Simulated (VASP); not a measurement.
# Cr (P6_3/mmc) in VASP: further runs

The runs below take Cr through single point, with r2SCAN.

Program: VASP 6.6.1. These are calculated values, not measurements. Logs are shortened: lines on timing, memory, paths and dates and some standing lists are left out, and cuts for length are marked.

### Step 1. The cell of the first run

It takes space group P6_3/mmc (No. 194, hexagonal). Conventional cell: a = 3.793 Å, b = 3.793 Å, c = 4.333 Å, α = 90.00°, β = 90.00°, γ = 120.00°. Within 2.9 Å of Cr (site symmetry -6m2) lie 5 Cr at 2.17 to 2.19 Å. Within 2.9 Å of Cr (site symmetry -6m2) lie 3 Cr at 2.19 Å.

This isn't the form of Cr at room conditions, which is bcc.

### Step 2. Single point, r2SCAN

The input, POSCAR:

```
Cr
1.0
    3.7925672807      0.0000000000      0.0000000000
   -1.8962836403      3.2844596107      0.0000000000
    0.0000000000      0.0000000000      4.3330793472
Cr
4
Direct
    0.0000000000      0.0000000000      0.2500000000
    0.0000000000      0.0000000000      0.7500000000
    0.3333333333      0.6666666667      0.7500000000
    0.6666666667      0.3333333333      0.2500000000
```

The input, INCAR.step1:

```
PREC = Accurate
ENCUT = 520
ISMEAR = 0
SIGMA = 0.1
LREAL = F
LASPH = T
NELM = 100
NBANDS = 32
GGA = PE
ALGO = Normal
EDIFF = 1E-4
LWAVE = T
LCHARG = F
```

The input, INCAR.step2:

```
PREC = Accurate
ENCUT = 520
EDIFF = 1E-6
ISMEAR = 0
SIGMA = 0.1
LREAL = F
LASPH = T
NELM = 100
ALGO = Normal
ISIF = 2
LWAVE = F
LCHARG = F
METAGGA = R2SCAN
LMIXTAU = T
NBANDS = 32
ISTART = 1
```

The input, KPOINTS:

```
Automatic mesh
0
Gamma
  15 15 10
```

Potentials or basis: VASP PAW PBE potentials, release 64 (Cr_pv).

The run is started by

```console
> cat potpaw_PBE.64/Cr_pv/POTCAR > POTCAR
> cp INCAR.step1 INCAR
> mpirun -np 1 vasp_std > vasp.out
> cp INCAR.step2 INCAR
> mpirun -np 1 vasp_std > vasp.out
```

OUTCAR:

```text
PREC = Accurate
   ENCUT = 520
   EDIFF = 1E-6
   ISMEAR = 0
   LREAL = F
   LASPH = T
   NELM = 100
   ISIF = 2
   METAGGA = R2SCAN
   ISTART = 1

 ion  position               nearest neighbor table
   1  0.000  0.000  0.250-   2 2.17   2 2.17   4 2.19   4 2.19   4 2.19   3 3.08   3 3.08   3 3.08
                             3 3.08   3 3.08   3 3.08
   2  0.000  0.000  0.750-   1 2.17   1 2.17   3 2.19   3 2.19   3 2.19   4 3.08   4 3.08   4 3.08
                             4 3.08   4 3.08   4 3.08
   3  0.333  0.667  0.750-   2 2.19   2 2.19   2 2.19   1 3.08   1 3.08   4 3.08   4 3.08   4 3.08
                             4 3.08   1 3.08   1 3.08   1 3.08   1 3.08   4 3.08   4 3.08
   4  0.667  0.333  0.250-   1 2.19   1 2.19   1 2.19   2 3.08   2 3.08   3 3.08   3 3.08   3 3.08
                             3 3.08   2 3.08   2 3.08   2 3.08   2 3.08   3 3.08   3 3.08

  LATTYP: Found a hexagonal cell.
 ALAT       =     3.7925672807
 C/A-ratio  =     1.1425187812

  Lattice vectors:

 A1 = (   3.7925672807,   0.0000000000,   0.0000000000)
 A2 = (  -1.8962836403,   3.2844596107,   0.0000000000)
 A3 = (   0.0000000000,   0.0000000000,   4.3330793472)

Analysis of symmetry for initial positions (statically):
=====================================================================
 Subroutine PRICEL returns:
 Original cell was already a primitive cell.

 Routine SETGRP: Setting up the symmetry group for a
 hexagonal supercell.

 Subroutine GETGRP returns: Found 24 space group operations
 (whereof 12 operations were pure point group operations)
 out of a pool of 24 trial point group operations.

The static configuration has the point symmetry D_3d.
 The point group associated with its full space group is D_6h.

Analysis of symmetry for dynamics (positions and initial velocities):
=====================================================================
 Subroutine PRICEL returns:
 Original cell was already a primitive cell.

 Routine SETGRP: Setting up the symmetry group for a
 hexagonal supercell.

 Subroutine GETGRP returns: Found 24 space group operations
 (whereof 12 operations were pure point group operations)
 out of a pool of 24 trial point group operations.

The dynamic configuration has the point symmetry D_3d.
 The point group associated with its full space group is D_6h.

 Subroutine INISYM returns: Found 24 space group operations
 (whereof 12 operations are pure point group operations),
 and found     1 'primitive' translations

----------------------------------------------------------------------------------------

                                     Primitive cell

  volume of cell :      53.9752

  direct lattice vectors                    reciprocal lattice vectors
     3.792567281  0.000000000  0.000000000     0.263673635  0.152232044  0.000000000
    -1.896283640  3.284459611  0.000000000     0.000000000  0.304464088  0.000000000
     0.000000000  0.000000000  4.333079347     0.000000000  0.000000000  0.230782757

  length of vectors
     3.792567281  3.792567281  4.333079347     0.304464088  0.304464088  0.230782757

  position of ions in fractional coordinates (direct lattice)
     0.000000000  0.000000000  0.250000000
     0.000000000  0.000000000  0.750000000
     0.333333333  0.666666667  0.750000000
     0.666666667  0.333333333  0.250000000

  ion indices of the primitive-cell ions
   primitive index   ion index
                 1           1
                 2           2
                 3           3
                 4           4

----------------------------------------------------------------------------------------

 KPOINTS: Automatic mesh

Automatic generation of k-mesh.
 Grid dimensions read from file:
 generate k-points for:   15   15   10

 Generating k-lattice:

  Cartesian coordinates                     Fractional coordinates (reciprocal lattice)
     0.017578242  0.010148803  0.000000000     0.066666667  0.000000000  0.000000000
     0.000000000  0.020297606  0.000000000     0.000000000  0.066666667  0.000000000
     0.000000000  0.000000000  0.023078276     0.000000000  0.000000000  0.100000000

  Length of vectors
     0.020297606  0.020297606  0.023078276

  Shift w.r.t. Gamma in fractional coordinates (k-lattice)
     0.000000000  0.000000000  0.000000000

 Subroutine IBZKPT returns following result:
 ===========================================

 Found    162 irreducible k-points:

 Following reciprocal coordinates:
            Coordinates               Weight
  0.000000  0.000000  0.000000      1.000000
  0.066667  0.000000  0.000000      6.000000
  0.133333  0.000000  0.000000      6.000000
  0.200000 -0.000000  0.000000      6.000000
  0.266667  0.000000  0.000000      6.000000
  0.333333 -0.000000  0.000000      6.000000
[... 16 lines left out ...]
  0.333333  0.200000  0.000000     12.000000
  0.400000  0.200000  0.000000      6.000000
 [... further k-points ...]
   k-points           NKPTS =    162   k-points in BZ     NKDIM =    162   number of bands    NBANDS=     32
   number of dos      NEDOS =    301   number of ions     NIONS =      4
   total plane-waves  NPLWV =  25088
   dimension x,y,z NGX =    28 NGY =   28 NGZ =   32
   dimension x,y,z NGXF=    56 NGYF=   56 NGZF=   64
   ions per type =               4
   NGX,Y,Z   is equivalent  to a cutoff of  12.27, 12.27, 12.28 a.u.
   NGXF,Y,Z  is equivalent  to a cutoff of  24.55, 24.55, 24.55 a.u.
 SYSTEM =  unknown system
   PREC   = accura    normal or accurate (medium, high low for compatibility)
   ISTART =      1    job   : 0-new  1-cont  2-samecut
   ICHARG =      0    charge: 1-file 2-atom 10-const
   ISPIN  =      1    spin polarized calculation?
   LNONCOLLINEAR =      F non collinear calculations
   LSORBIT =      F    spin-orbit coupling
   LASPH  =      T    aspherical Exc in radial PAW
   ENCUT  =  520.0 eV  38.22 Ry    6.18 a.u.   7.05  7.05  8.06*2*pi/ulx,y,z
   NELM   =    100;   NELMIN=  2; NELMDL=  0     # of ELM steps
   EDIFF  = 0.1E-05   stopping-criterion for ELM
   LREAL  =      F    real-space projection
   EDIFFG = 0.1E-04   stopping-criterion for IOM
   NSW    =      0    number of steps for IOM
   IBRION =     -1    ionic relax: 0-MD 1-quasi-New 2-CG
   NFREE  =      0    steps in history (QN), initial steepest desc. (CG)
   ISIF   =      2    stress and relaxation
   ISYM   =      2    0-nonsym 1-usesym 2-fastsym
   POTIM  = 0.5000    time-step for ionic-motion
   TEBEG  =    0.0;   TEEND  =   0.0 temperature during run
   PSTRESS=    0.0 pullay stress
   NELECT =      48.0000    total number of electrons
   NUPDOWN=      -1.0000    fix difference up-down
   EMIN   =  10.00;   EMAX   =-10.00  energy-range for DOS
   EFERMI =   0.00;   METHOD = LEGACY
   ISMEAR =     0;   SIGMA  =   0.10  broadening in eV -4-tet -1-fermi 0-gaus
   EFERMI_NEDOS =   21; number of points for ismear=-14 and -15
   IALGO  =     38    algorithm
   IMIX   =      4    mixing-type and parameters
     AMIX     =   0.40;   BMIX     =  1.00
     AMIX_MAG =   1.60;   BMIX_MAG =  1.00
  volume/ion in A,a.u.               =      13.49        91.06
  Fermi-wavevector in a.u.,A,eV,Ry     =   1.574311  2.975017 33.721444  2.478456
  Thomas-Fermi vector in A             =   2.675465
   LORBIT       =      0    0 simple, 1 ext, 2 COOP (PROOUT), +10 PAW based schemes
   METAGGA = R2SCAN    functional components
   LHFCALC =     F    Hartree Fock is set to
   AEXX    =    0.0000 exact exchange contribution
   IVDW    =     0    specifies the selected vdW correction
   LEPSILON=     F    determine dielectric tensor
   LRPA    =     F    only Hartree local field effects (RPA)
 non-spin polarized calculation
 Gauss-broadening in eV      SIGMA  =   0.10
  energy-cutoff  :      520.00
  volume of cell :       53.98
 maximum number of plane-waves:      1468
   NGX = 15   NGY = 15   NGZ = 17

 number of electron      47.9999976 magnetization

 Free energy of the ion-electron system (eV)
  ---------------------------------------------------
  ext. energy  EPLUGINS =         0.00000000
  ---------------------------------------------------
  free energy    TOTEN  =       -54.70964788 eV

  energy without entropy =      -54.69778180  energy(sigma->0) =      -54.70371484

 E-fermi :   8.5025     XC(G=0): -13.6402

 val. band max:        8.4947565742   @ k =   0.3333   0.0667   0.0000
 cond. band min:       8.5096693856   @ k =   0.0667   0.0000   0.1000
 fundamental gap:      0.0149128113
 Fermi energy:         8.5025024468

 k-point     1 :       0.0000    0.0000    0.0000
  band No.  band energies     occupation
      1     -36.6978      2.00000
      2     -36.2671      2.00000
      3     -36.2671      2.00000
      4     -36.1575      2.00000
      5     -36.1575      2.00000
      6     -35.8581      2.00000
[... 24 lines left out ...]
     31      10.6168      0.00000
     32      11.5286      0.00000

 k-point     2 :       0.0667    0.0000    0.0000
  band No.  band energies     occupation
      1     -36.6956      2.00000
      2     -36.2741      2.00000
      3     -36.2602      2.00000
      4     -36.1594      2.00000
      5     -36.1466      2.00000
      6     -35.8594      2.00000
[... 24 lines left out ...]
     31      10.9252      0.00000
     32      11.5417      0.00000

 k-point     3 :       0.1333    0.0000    0.0000
  band No.  band energies     occupation
      1     -36.6895      2.00000
      2     -36.2930      2.00000
      3     -36.2391      2.00000
      4     -36.1654      2.00000
      5     -36.1159      2.00000
      6     -35.8629      2.00000
[... 24 lines left out ...]
     31      11.3894      0.00000
     32      11.5926      0.00000

 k-point     4 :       0.2000   -0.0000    0.0000
  band No.  band energies     occupation
      1     -36.6804      2.00000
      2     -36.3188      2.00000
      3     -36.2038      2.00000
      4     -36.1756      2.00000
      5     -36.0705      2.00000
      6     -35.8682      2.00000
[... 24 lines left out ...]
     31      11.4557      0.00000
     32      11.6543      0.00000

 k-point     5 :       0.2667    0.0000    0.0000
  band No.  band energies     occupation
      1     -36.6698      2.00000
      2     -36.3462      2.00000
      3     -36.1882      2.00000
      4     -36.1558      2.00000
      5     -36.0178      2.00000
      6     -35.8741      2.00000
[... 584 lines left out ...]
     31      11.6028      0.00000
     32      11.6390      0.00000

 k-point    22 :       0.2667    0.2000    0.0000
  band No.  band energies     occupation
      1     -36.6492      2.00000
      2     -36.3783      2.00000
      3     -36.3010      2.00000
      4     -35.9432      2.00000
      5     -35.8796      2.00000
      6     -35.8774      2.00000
[... 24 lines left out ...]
     31      11.5698      0.00000
     32      11.6947      0.00000

 k-point    23 :       0.3333    0.2000    0.0000
  band No.  band energies     occupation
      1     -36.6439      2.00000
      2     -36.3900      2.00000
      3     -36.3139      2.00000
      4     -35.8802      2.00000
      5     -35.8801      2.00000
      6     -35.8552      2.00000
[... 24 lines left out ...]
     31      11.5313      0.00000
     32      11.7382      0.00000

 k-point    24 :       0.4000    0.2000    0.0000
  band No.  band energies     occupation
      1     -36.6420      2.00000
      2     -36.3942      2.00000
      3     -36.3183      2.00000
      4     -35.8802      2.00000
      5     -35.8567      2.00000
      6     -35.8450      2.00000
[... 24 lines left out ...]
     31      11.5146      0.00000
     32      11.7532      0.00000

 [... further k-points ...]
[... 5 lines left out ...]
  --------------------------------------------------------------------------------------
  -------------------------------------------------------------------------------------
  Total        0.5508059      0.5508059      0.2965151      0.0000000     -0.0000000      0.0000000
  in kB       16.3499089     16.3499089      8.8016380      0.0000000     -0.0000000      0.0000000
  external PRESSURE =      13.8338186 kB  Pullay stress =       0.0000000 kB

 VOLUME and BASIS-vectors are now :
 -----------------------------------------------------------------------------
  energy-cutoff  :      520.00
  volume of cell :       53.98
      direct lattice vectors                 reciprocal lattice vectors
     3.792567281  0.000000000  0.000000000     0.263673635  0.152232044  0.000000000
    -1.896283640  3.284459611  0.000000000     0.000000000  0.304464088  0.000000000
     0.000000000  0.000000000  4.333079347     0.000000000  0.000000000  0.230782757

 POSITION                                       TOTAL-FORCE (eV/Angst)
 -----------------------------------------------------------------------------------
      0.00000      0.00000      1.08327         0.000000      0.000000      0.000000
      0.00000      0.00000      3.24981        -0.000000      0.000000      0.000000
     -0.00000      2.18964      3.24981        -0.000000      0.000000      0.000000
      1.89628      1.09482      1.08327         0.000000     -0.000000     -0.000000
 -----------------------------------------------------------------------------------
    total drift:                                0.000000     -0.000000      0.000000

  FREE ENERGIE OF THE ION-ELECTRON SYSTEM (eV)
  ---------------------------------------------------
  free  energy   TOTEN  =       -54.7096478781 eV

  energy  without entropy=      -54.6977818007  energy(sigma->0) =      -54.70371484
```

It took 9.6 min on 1 thread of Intel Xeon Platinum 8488C (Sapphire Rapids), shared host; peak memory 0.31 GiB.

What came out:

```
Free energy            : -54.7096 eV
Pressure               : 1.4 GPa
Band gap on the k mesh : zero (bands 24 and 25 overlap by 0.57 eV)
```

Levels at points of the mesh, in eV from the Fermi level:
```
           k point  band 22  band 23  band 24  band 25  band 26  band 27
(0.00, 0.00, 0.00)    -0.51    -0.51     0.13     0.14     0.75     0.75
(0.00, 0.00, 0.50)    -0.33    -0.32    -0.32     0.68     0.68     0.68
```

Caveat: the PAW data sets were made with another functional, which shifts forces and pressure a little; the run has no spin polarisation.

[end of part 1 of 2]

The gap in the log of VASP goes by the Fermi energy; the results here count the filled bands.